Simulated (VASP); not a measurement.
Input of a VASP 6.6.1 run:

File POSCAR:

```
B2AsN
1.0
    1.5099626808      0.8717773602      4.9512440205
   -1.5099626808      0.8717773602      4.9512440205
    0.0000000000     -1.7435547205      4.9512440205
N As B
1 1 2
Direct
    0.0040305252      0.0040305252      0.0040305252
    0.4993684671      0.4993684671      0.4993684671
    0.6371597768      0.6371597768      0.6371597768
    0.1094412309      0.1094412309      0.1094412309
```

The input INCAR.step1:

```
SYSTEM = B2AsN
PREC     = Accurate       ! precision mode
ENCUT    = 660            ! plane-wave cutoff, eV
ISMEAR   = -1             ! smearing method
SIGMA    = 0.02           ! smearing width, eV
LREAL    = .FALSE.        ! projectors in reciprocal space
LASPH    = .TRUE.         ! aspherical terms in the spheres
NELM     = 120            ! most SCF steps
NBANDS   = 16             ! bands
GGA      = PE             ! functional
ALGO     = Normal         ! electronic algorithm
EDIFF    = 1E-5           ! SCF threshold, eV
LWAVE    = .TRUE.         ! write WAVECAR
LCHARG   = .FALSE.        ! write CHGCAR
GGA_COMPAT= .FALSE.
```

File INCAR.step2:

```
SYSTEM = B2AsN
PREC     = Accurate       ! precision mode
ENCUT    = 660            ! plane-wave cutoff, eV
EDIFF    = 1E-6           ! SCF threshold, eV
ISMEAR   = -1             ! smearing method
SIGMA    = 0.02           ! smearing width, eV
LREAL    = .FALSE.        ! projectors in reciprocal space
LASPH    = .TRUE.         ! aspherical terms in the spheres
NELM     = 120            ! most SCF steps
ALGO     = Normal         ! electronic algorithm
ISIF     = 2              ! what is computed and relaxed
LWAVE    = .FALSE.        ! write WAVECAR
LCHARG   = .FALSE.        ! write CHGCAR
METAGGA  = R2SCAN         ! meta-GGA
LMIXTAU  = .TRUE.       
NBANDS   = 16             ! bands
ISTART   = 1            
GGA_COMPAT= .FALSE.
```

Contents of KPOINTS:

```
Automatic mesh
0
Gamma
  6 6 6
  0.5 0.5 0.5
```

Potentials or basis: VASP PAW PBE potentials, release 64 (N, As, B).

The run is started by

```sh
$ cat potpaw_PBE.64/N/POTCAR potpaw_PBE.64/As/POTCAR potpaw_PBE.64/B/POTCAR > POTCAR
$ cp INCAR.step1 INCAR
$ mpirun -np 1 vasp_std > vasp.out
$ cp INCAR.step2 INCAR
$ mpirun -np 1 vasp_std > vasp.out
```

(1) What does it give for the band gap on the k mesh?

(2) What does it give for the pressure?

(3) Estimate the largest force.

## Answers

(1) 0.15 eV (least direct gap 0.23 eV).

(2) 0.8 GPa.

(3) 0.037 eV/Å.

Caveat: semilocal functionals underestimate gaps, and a narrow one can read as zero; the PAW data sets were made with another functional, which shifts forces and pressure a little; a shifted mesh leaves out Γ, where band edges can lie.

Run time: the r2SCAN single point behind this (4 atoms in its input) took 4.4 min on one MPI rank of Intel Xeon (Emerald Rapids). The host was shared, so the time is rough.
